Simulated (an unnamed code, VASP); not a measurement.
One calculation of InSe2, two programs

Contents of INCAR:

```
PREC = Accurate ; ENCUT = 500
EDIFF = 1E-6 ; ISMEAR = 0
SIGMA = 0.15 ; LREAL = False
LASPH = True ; NELM = 120
ALGO = Normal ; ISIF = 2
LWAVE = False ; LCHARG = True
GGA = PS ; LELF = True
LVHAR = True ; NBANDS = 34
GGA_COMPAT = False
```

KPOINTS

```
regular mesh
0
Gamma
  10 10 4
```

Contents of POSCAR:

```
InSe2
1.0
    3.8326248902      0.0000000000      0.0000000000
    0.0000000000      3.8326248902      0.0000000000
    0.0000000000      0.0000000000      9.3391386540
In Se
2 4
Direct
    0.0276266292      0.5000000000      0.7051305665
    0.5276266292      0.0000000000      0.2948694335
    0.0224531907      0.5000000000      0.3669976376
    0.5224531907      0.0000000000      0.6330023624
   -0.0626202686      0.0000000000      0.0154189808
    0.4373797314      0.5000000000     -0.0154189808
```

Input for the unnamed code:

```yaml
crystal:
  lattice:
    - [3.8326248902, 0.0, 0.0]
    - [0.0, 3.8326248902, 0.0]
    - [0.0, 0.0, 9.339138654]
  atoms:
    - { symbol: In, position: [0.0276266292, 0.5, 0.7051305665] }
    - { symbol: In, position: [0.5276266292, 0.0, 0.2948694335] }
    - { symbol: Se, position: [0.0224531907, 0.5, 0.3669976376] }
    - { symbol: Se, position: [0.5224531907, 0.0, 0.6330023624] }
    - { symbol: Se, position: [-0.0626202686, 0.0, 0.0154189808] }
    - { symbol: Se, position: [0.4373797314, 0.5, -0.0154189808] }
basis:
  ecutwfc: 420
kpoints:
  mp_grid: { grid: [10, 10, 4] }
hamiltonian:
  xc: pbesol
  pseudopotentials: { kind: paw, paw: { folder: soft_1 } }
scf:
  occupations: { method: gaussian, width: 0.15 }
output:
  forces: true
  stress: true
  eigenvalues: true
```

Change from the starting cell: mode 1 frozen in at +0.144 Å and mode 2 at -0.240 Å (largest displacements).

Alike in both runs: task single point; functional PBEsol; k mesh 10 × 10 × 4; occupations gaussian, width 0.15 eV; no spin polarisation.

```csv
,VASP,unnamed code
version,VASP 6.6.1,unnamed code
potentials or method,"VASP PAW PBE potentials, release 64 (In_d, Se)","scalar-relativistic, plane waves, PAW"
plane-wave cutoff (eV),500,420
valence electrons in the cell,50,90
```

```csv
,VASP,unnamed code,unnamed code less VASP
gap on the k mesh at the Fermi level (eV),none,none,-
pressure (GPa),0.2,0.1,-0.09
"traceless stress, the component that is largest in VASP (GPa)",-1.18,-1.20,-0.025
rms of the force components (eV/Å),0.059,0.060,+0.0002
```

VASP's potentials were made for PBE, not for PBEsol, and the unnamed code warns of the same on its side. Atom by atom the forces differ by 0.001 eV/Å (rms over components). A gap of «none» marks a metal or a gap that the smearing closes. The functional is the same, so the differences come from potentials, cutoffs and numerics. VASP's potentials hold 50 valence electrons a cell and the unnamed code's 90, so a difference there can come from the potentials and not from the codes.

Time and hardware:

|  | unnamed code | VASP |
| --- | --- | --- |
| wall time | 24 s | not given |
| run on | 4 threads | 1 core |
| processor | Arm Neoverse V2 | virtual AMD Turin |
| launch command | `dft run input.yaml --threads 4 --pin off --max-ram 8192MiB --backend cpu --events-out ev --progress --plain --runs-dir out` | `mpirun -np 1 vasp_std > vasp.out` |

Each run was timed once on a shared host, so it is rough. A run may also have computed things that aren't shown. The unnamed code was a development build.
